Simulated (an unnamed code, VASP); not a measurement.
**BN: VASP beside the unnamed code**

```
B N
1.0
     1.81235   -1.81235    0.00000
     1.81235    0.00000   -1.81235
     8.11542    8.11542    8.11542
B N
6 6
Direct
  0.00000 0.00000 0.35356
  0.33333 0.33333 0.20468
  0.66667 0.66667 0.50244
  0.00000 0.00000 0.80021
  0.33333 0.33333 0.65132
  0.66667 0.66667 0.05580
  0.66667 0.66667 0.39078
  0.00000 0.00000 0.24190
  0.33333 0.33333 0.53966
  0.66667 0.66667 0.83743
  0.00000 0.00000 0.68855
  0.33333 0.33333 0.09302
```

Alike in both runs: task single point; functional PBE; k mesh 10 × 10 × 2; occupations gaussian, width 0.05 eV; no spin polarisation.

|  | VASP | unnamed code |
| --- | --- | --- |
| version | VASP 6.6.1 | unnamed code |
| potentials or method | VASP PAW PBE potentials, release 64 (B, N) | scalar-relativistic, plane waves, PAW |
| plane-wave cutoff (eV) | 520 | 420 |
| valence electrons in the cell | 48 | 48 |

|  | VASP | unnamed code | unnamed code less VASP |
| --- | --- | --- | --- |
| gap on the k mesh at the Fermi level (eV) | 0.15 | 0.14 | -0.004 |
| least direct gap on the mesh (eV) | 0.53 | 0.53 | -0.006 |
| pressure (GPa) | -4.9 | -5.1 | -0.19 |
| traceless stress, the component that is largest in VASP (GPa) | -2.70 | -2.67 | +0.023 |
| rms of the force components (eV/Å) | 0.891 | 0.891 | +0.0001 |

Atom by atom the forces differ by 0.003 eV/Å (rms over components).

How long it took:

- unnamed code: 4 s of wall time on 2 threads of an Intel Xeon Platinum 8488C (Sapphire Rapids), started by `dft run input.yaml --threads 2 --pin off --max-ram 5120MiB --backend cpu --events-out ev --progress --plain --runs-dir out`.

Each run was timed once on a shared host, so it is rough. A time includes anything else that the run computed. The unnamed code was a development build.
